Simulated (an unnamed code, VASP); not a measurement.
# Two plane-wave programs on TiH5

```xyz
6
Lattice="-2.1363 2.1363 2.6072 2.1363 -2.1363 2.6072 2.1363 2.1363 -2.6072" Properties=species:S:1:pos:R:3 pbc="T T T"
Ti    0.0000    0.0000    2.6072
H     0.0000    2.1363    1.3036
H     2.1363    0.0000    1.3036
H     0.0000    2.1363    0.0000
H     2.1363    0.0000    0.0000
H     0.0000    0.0000    0.0000
```

Alike in both runs: task single point; functional PBE; k mesh 6 × 6 × 6; occupations gaussian, width 0.1 eV; no spin polarisation.

|  | VASP | unnamed code |
| --- | --- | --- |
| version | VASP 6.6.1 | unnamed code |
| potentials or method | VASP PAW PBE potentials, release 64 (Ti_sv, H) | scalar-relativistic, plane waves, PAW |
| plane-wave cutoff (eV) | 520 | 420 |
| valence electrons in the cell | 17 | 17 |

```csv
,VASP,unnamed code,unnamed code less VASP
gap on the k mesh at the Fermi level (eV),none,none,-
pressure (GPa),-19.3,-19.2,+0.11
"traceless stress, the component that is largest in VASP (GPa)",-3.89,-3.87,+0.013
```

A gap of «none» marks a metal or a gap that the smearing closes.

Run times:

|  | VASP | unnamed code |
| --- | --- | --- |
| wall time | not given | 1.3 s |
| run on | 1 core | 1 thread |
| processor | Intel Xeon Platinum 8375C (Ice Lake) | Arm Neoverse V1 |
| launch command | `mpirun -np 1 vasp_std > vasp.out` | `dft run input.yaml --threads 1 --pin off --max-ram 2560MiB --backend cpu --events-out ev --progress --plain --runs-dir out` |

Each run was timed once on a shared host, so it is rough. A run may also have computed things that aren't shown. The unnamed code was a development build. These times show the scale of the cost.
